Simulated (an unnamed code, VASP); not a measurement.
# Two plane-wave programs on Bi

```
CELL_PARAMETERS angstrom
-4.47922 4.47922 2.07931
4.47922 -4.47922 2.07931
4.47922 4.47922 -2.07931
ATOMIC_POSITIONS crystal
Bi 0.14566 0.35434 0.50000
Bi 0.85434 0.64566 0.50000
Bi 0.64566 0.14566 0.79131
Bi 0.35434 0.85434 0.20869
```

Alike in both runs: task single point; functional r2SCAN; k mesh 7 × 7 × 7; occupations fermi-dirac, width 0.05 eV; no spin polarisation.

|  | VASP | unnamed code |
| --- | --- | --- |
| version | VASP 6.6.1 | unnamed code |
| potentials or method | VASP PAW PBE potentials, release 64 (Bi_d) | unnamed-code PAW |
| plane-wave cutoff (eV) | 520 | 500 |
| valence electrons in the cell | 60 | 60 |

VASP gave:

```
gap on the k mesh at the Fermi level (eV)                     : none
pressure (GPa)                                                : -1.4
traceless stress, the component that is largest in VASP (GPa) : -0.11
rms of the force components (eV/Å)                            : 0.060
```

Task: Estimate the unnamed code's values.

Result: gap on the k mesh at the Fermi level (eV): none; pressure (GPa): -1.4; traceless stress, the component that is largest in VASP (GPa): -0.11; rms of the force components (eV/Å): 0.061.

VASP's potentials were made for PBE, not for r2SCAN. Atom by atom the forces differ by 0.001 eV/Å (rms over components). A gap of «none» marks a metal or a gap that the smearing closes. The functional is the same, so the differences come from potentials, cutoffs and numerics.

Neither program's run includes spin-orbit coupling.

Time and hardware:

|  | VASP | unnamed code |
| --- | --- | --- |
| wall time | not given | 13 s |
| run on | 1 core | 2 threads |
| processor | Intel Xeon 6975P-C (Granite Rapids) | Intel Xeon Platinum 8488C (Sapphire Rapids) |
| launch command | `mpirun -np 1 vasp_std > vasp.out` | `dft run input.yaml --threads 2 --pin off --max-ram 5632MiB --backend cpu --events-out ev --progress --plain --runs-dir out` |

Each time is that of a single run on a host shared with other jobs, which can slow it. A run may also have computed things that aren't shown. The unnamed code was a development build. These times show the scale of the cost.
